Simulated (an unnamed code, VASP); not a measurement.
**ZrSn2S3 in VASP and in the unnamed code**

```
CELL_PARAMETERS angstrom
-2.86668 2.86668 4.70817
2.86668 -2.86668 4.70817
2.86668 2.86668 -4.70817
ATOMIC_POSITIONS crystal
Zr 0.50000 0.50000 0.00000
Sn 0.75000 0.25000 0.50000
Sn 0.25000 0.75000 0.50000
S 0.24093 0.24093 0.00000
S 0.75907 0.75907 0.00000
S 0.00000 0.00000 0.00000
```

Alike in both runs: functional PBE; k mesh 10 × 10 × 10; occupations gaussian, width 0.1 eV; no spin polarisation.

The unnamed code relaxed the structure, and its values are those at the end. VASP's run is a single point on that final structure, the one shown.

|  | VASP | unnamed code |
| --- | --- | --- |
| version | VASP 6.6.1 | unnamed code |
| potentials or method | VASP PAW PBE potentials, release 64 (Zr_sv, Sn_d, S) | scalar-relativistic, plane waves, PAW |
| plane-wave cutoff (eV) | 520 | 420 |
| valence electrons in the cell | 58 | 58 |

The unnamed code gave:

| Property | Result |
| --- | --- |
| gap on the k mesh at the Fermi level (eV) | none |
| pressure (GPa) | 0.0 |
| rms of the force components (eV/Å) | 0.002 |

Q: Which values does VASP return?

A: gap on the k mesh at the Fermi level (eV): none; pressure (GPa): 0.0; rms of the force components (eV/Å): 0.010.

A gap of «none» marks a metal or a gap that the smearing closes. The functional is the same, so the differences come from potentials, cutoffs and numerics.

Time and hardware:

- unnamed code: 123 s of wall time on 1 thread of an Intel Xeon Platinum 8375C (Ice Lake), started by `dft run input.yaml --threads 1 --pin off --max-ram 2560MiB --backend cpu --events-out ev --progress --plain --runs-dir out`.

Each time is that of a single run on a shared host, so it is rough. The unnamed code's time covers its whole relaxation, of 5 steps. The unnamed code was a development build.
